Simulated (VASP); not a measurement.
Here is a VASP 6.6.1 calculation.

INCAR

```
SYSTEM = NbAlF3
PREC = Accurate
ENCUT = 600
EDIFF = 1E-6
ISMEAR = 0
SIGMA = 0.2
LREAL = .False.
LASPH = .True.
NELM = 120
ALGO = Normal
ISIF = 2
LWAVE = .False.
LCHARG = .False.
GGA = PE
NBANDS = 26
GGA_COMPAT = .False.
```

File KPOINTS:

```
regular mesh
0
Gamma
  5 5 5
  0 0 0
```

The input POSCAR:

```
NbAlF3
1.0
   -2.1671538404      2.1671538404      3.6481398972
    2.1671538404     -2.1671538404      3.6481398972
    2.1671538404      2.1671538404     -3.6481398972
Al Nb F
1 1 3
Direct
    0.0000000000      0.0000000000      0.0000000000
    0.5000000000      0.5000000000      0.0000000000
    1.0908349810      0.5908349810      0.5000000000
    0.4091650190     -0.0908349810      0.5000000000
    0.7500000000      0.2500000000      0.5000000000
```

Potentials or basis: VASP PAW PBE potentials, release 64 (Al, Nb_sv, F).

Run with:

```sh
$ cat potpaw_PBE.64/Al/POTCAR potpaw_PBE.64/Nb_sv/POTCAR potpaw_PBE.64/F/POTCAR > POTCAR
$ mpirun -np 1 vasp_std > vasp.out
```

**Question.** What does it give for the pressure?

**Answer.** -0.5 GPa.

**Question.** What does it give for the largest force?

**Answer.** 0.035 eV/Å.

**Question.** Estimate the band gap on the k mesh.

**Answer.** Zero (an odd number of electrons rules out a gap without spin polarisation).

Stress tensor (GPa, compression positive):
```
-0.39  0.00  0.00
 0.00 -0.39  0.00
 0.00  0.00 -0.80
```

Caveat: an odd number of electrons without spin polarisation forces a metal; a magnetic or distorted state may lie lower.

Timing: the PBE single point behind this (5 atoms in its input) took 82 s of wall time on one MPI rank of Intel Xeon 8481C. The host was shared with other jobs.
